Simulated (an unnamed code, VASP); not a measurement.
## Two plane-wave programs on Si7Ge

```
CELL_PARAMETERS angstrom
5.45918 0.00000 0.00000
0.00000 5.45918 0.00000
0.00000 0.00000 5.45918
ATOMIC_POSITIONS crystal
Si 0.25260 0.25260 0.28694
Si 0.00000 0.50000 0.53435
Si 0.50000 0.50000 0.03435
Si 0.50000 0.00000 0.53435
Si 0.74740 0.25260 0.78175
Si 0.74740 0.74740 0.28694
Si 0.25260 0.74740 0.78175
Ge 0.00000 0.00000 0.00000
```

Change from the starting cell: all Si atoms moved +0.188 Å, as atom 1 along Cartesian [0 0 1].

Alike in both runs: task single point; functional PBEsol; k mesh 6 × 6 × 6; occupations gaussian, width 0.03 eV; no spin polarisation.

|  | VASP | unnamed code |
| --- | --- | --- |
| version | VASP 6.6.1 | unnamed code |
| potentials or method | VASP PAW PBE potentials, release 64 (Si, Ge_d) | scalar-relativistic, plane waves, PAW |
| plane-wave cutoff (eV) | 520 | 420 |
| valence electrons in the cell | 42 | 42 |

VASP gave:

```
gap on the k mesh at the Fermi level (eV)                     : 0.13
least direct gap on the mesh (eV)                             : 0.13
pressure (GPa)                                                : 0.4
traceless stress, the component that is largest in VASP (GPa) : -1.87
rms of the force components (eV/Å)                            : 0.590
```

Task: Estimate the unnamed code's values.

Result: gap on the k mesh at the Fermi level (eV): 0.13; least direct gap on the mesh (eV): 0.13; pressure (GPa): 0.3; traceless stress, the component that is largest in VASP (GPa): -1.88; rms of the force components (eV/Å): 0.592.

VASP's potentials were made for PBE, not for PBEsol. Atom by atom the forces differ by 0.004 eV/Å (rms over components). With one functional, cell and mesh, what is left measures potentials, basis and numerics.

How long it took:

|  | VASP | unnamed code |
| --- | --- | --- |
| wall time | not given | 5.3 s |
| run on | 1 core | 2 threads |
| processor | AMD EPYC 9R14 (Zen 4) | Intel Xeon 6975P-C (Granite Rapids) |
| launch command | `mpirun -np 1 vasp_std > vasp.out` | `dft run input.yaml --threads 2 --pin off --max-ram 5120MiB --backend cpu --events-out ev --progress --plain --runs-dir out` |

Each time is that of a single run on a shared host, so it is rough. A run may also have computed things that aren't shown. The unnamed code was a development build.
